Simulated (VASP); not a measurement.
Wanted: the native input for a VASP 6.6.1 run.

```
Task                   : single point
Functional             : PBE
Dispersion             : D3(BJ)
Potentials or basis    : VASP PAW PBE potentials, release 64 (C)
Cutoff                 : 520 eV
k mesh                 : 24 × 24 × 14
Occupations            : gaussian, width 0.1 eV
Spin                   : no spin polarisation
Dipole correction      : no
Further INCAR settings : ALGO = Fast; EDIFF = 1e-06; NBANDS = 11
```

The structure of C lies in POSCAR:

```
C
1.0
    2.4647381243      0.0000000000      0.0000000000
   -1.2323690621      2.1345258293      0.0000000000
    0.1070227846      0.0000000000      3.5674261550
C
2
Direct
    0.3333333334      0.6666666667      0.0000000000
    0.6666666667      0.3333333333      0.0000000000
```

This cell differs from its parent crystal: shear of c along a, cell held: +3.0 %, then relaxed in part.

The input as run:

INCAR

```
SYSTEM = C
ALGO = Fast
EDIFF = 1E-6
ENCUT = 520
GGA = PE
ISIF = 2
ISMEAR = 0
IVDW = 12
LASPH = .TRUE.
LCHARG = .TRUE.
LELF = .TRUE.
LREAL = .FALSE.
LVHAR = .TRUE.
LWAVE = .FALSE.
NBANDS = 11
NELM = 60
PREC = Accurate
SIGMA = 0.1
```

KPOINTS

```
k-points
0
G
  24 24 14
  0 0 0
```

Potentials or basis: VASP PAW PBE potentials, release 64 (C).

Command:

```sh
$ cat potpaw_PBE.64/C/POTCAR > POTCAR
$ mpirun -np 1 vasp_std > vasp.out
```

Results of the run:

The pressure is 0.4 GPa, the band gap on the k mesh is zero (bands 4 and 5 overlap by 0.92 eV) and the dispersion energy per atom is -0.145 eV.

Caveat: the cell differs from its parent crystal (shear of c along a, cell held: +3.0 %, then relaxed in part).

It took 7 min on 1 thread of Oxide Virtual Turin-like Processor, with other jobs on the host, peak memory 0.39 GiB.
